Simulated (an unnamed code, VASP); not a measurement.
# One calculation of TaGe2N3, two programs

```
Ta Ge N
1.0
     5.38773    0.00000    0.00000
    -2.69387    4.66591    0.00000
     0.00000    0.00000    3.74629
Ta Ge N
1 2 3
Direct
  0.00000 0.00000 0.00000
  0.33333 0.66667 0.00000
  0.66667 0.33333 0.00000
  0.33333 0.66667 0.50000
  0.66667 0.33333 0.50000
  0.00000 0.00000 0.50000
```

Alike in both runs: functional PBE; k mesh 9 × 9 × 10; occupations gaussian, width 0.1 eV; no spin polarisation.

The unnamed code relaxed the structure, and its values are those at the end. VASP's run is a single point on that final structure, the one shown.

|  | VASP | unnamed code |
| --- | --- | --- |
| version | VASP 6.6.1 | unnamed code |
| potentials or method | VASP PAW PBE potentials, release 64 (Ta_sv_GW, Ge_d, N) | scalar-relativistic, plane waves, PAW |
| plane-wave cutoff (eV) | 700 | 420 |
| valence electrons in the cell | 56 | 56 |

|  | VASP | unnamed code | unnamed code less VASP |
| --- | --- | --- | --- |
| gap on the k mesh at the Fermi level (eV) | none | none | - |
| pressure (GPa) | -0.1 | 0.0 | +0.13 |

A gap of «none» marks a metal or a gap that the smearing closes.

Spin-orbit coupling is off throughout.

Time and hardware:

- unnamed code: 28 s of wall time on 1 thread of an Intel Xeon Platinum 8375C (Ice Lake), started by `dft run input.yaml --threads 1 --pin off --max-ram 2048MiB --backend cpu --events-out ev --progress --plain --runs-dir out`.

Each time is that of a single run on a shared host, so it is rough. The unnamed code's time covers its whole relaxation, of 2 steps. The unnamed code was a development build. These times show the scale of the cost.
